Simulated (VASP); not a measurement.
Wanted: the native input for a VASP 6.6.1 run.

| Quantity | Value |
| --- | --- |
| Task | single point |
| Functional | PBE |
| Potentials or basis | VASP PAW PBE potentials, release 64 (Si, N) |
| Cutoff | 600 eV |
| k mesh | 4 × 4 × 9 |
| Occupations | fermi-dirac, width 0.01 eV |
| Spin | no spin polarisation |
| Dipole correction | no |
| Further INCAR settings | ALGO = Normal; EDIFF = 1e-06; NBANDS = 45 |

The structure of Si3N4 lies in POSCAR:

```
Si3N4
1.0
    7.6170000000      0.0000000000      0.0000000000
   -3.8085000000      6.5965155006      0.0000000000
    0.0000000000      0.0000000000      2.9134000000
Si N
6 8
Direct
    0.1740481890      0.7679425795      0.2500000000
    0.4061056095      0.1740481890      0.7500000000
    0.2320574205      0.4061056095      0.2500000000
    0.8259518110      0.2320574205      0.7500000000
    0.5938943905      0.8259518110      0.2500000000
    0.7679425795      0.5938943905      0.7500000000
    0.3333333333      0.6666666667      0.2500000000
    0.6666666667      0.3333333333      0.7500000000
    0.3297880509      0.0299998860      0.2500000000
    0.2997881649      0.3297880509      0.7500000000
    0.9700001140      0.2997881649      0.2500000000
    0.6702119491      0.9700001140      0.7500000000
    0.7002118351      0.6702119491      0.2500000000
    0.0299998860      0.7002118351      0.7500000000
```

One way to write it, as run:

INCAR

```
PREC = Accurate ; ENCUT = 600
EDIFF = 1E-6 ; ISMEAR = -1
SIGMA = 0.01 ; LREAL = F
LASPH = T ; NELM = 120
ALGO = Normal ; ISIF = 2
LWAVE = F ; LCHARG = F
GGA = PE ; NBANDS = 45
GGA_COMPAT = F
```

KPOINTS

```
regular mesh
0
Gamma
  4 4 9
```

Potentials or basis: VASP PAW PBE potentials, release 64 (Si, N).

Run with:

```sh
$ cat potpaw_PBE.64/Si/POTCAR potpaw_PBE.64/N/POTCAR > POTCAR
$ mpirun -np 1 vasp_std > vasp.out
```

Results of the run:

- Pressure: 3.6 GPa
- Largest force: 0.004 eV/Å
- Band gap on the k mesh: 4.31 eV (least direct gap 4.49 eV)

Caveat: the cell stands under pressure.

Run time: 5.5 min on 1 thread of Oxide Virtual Turin-like Processor, on a shared host, peak memory 0.32 GiB.
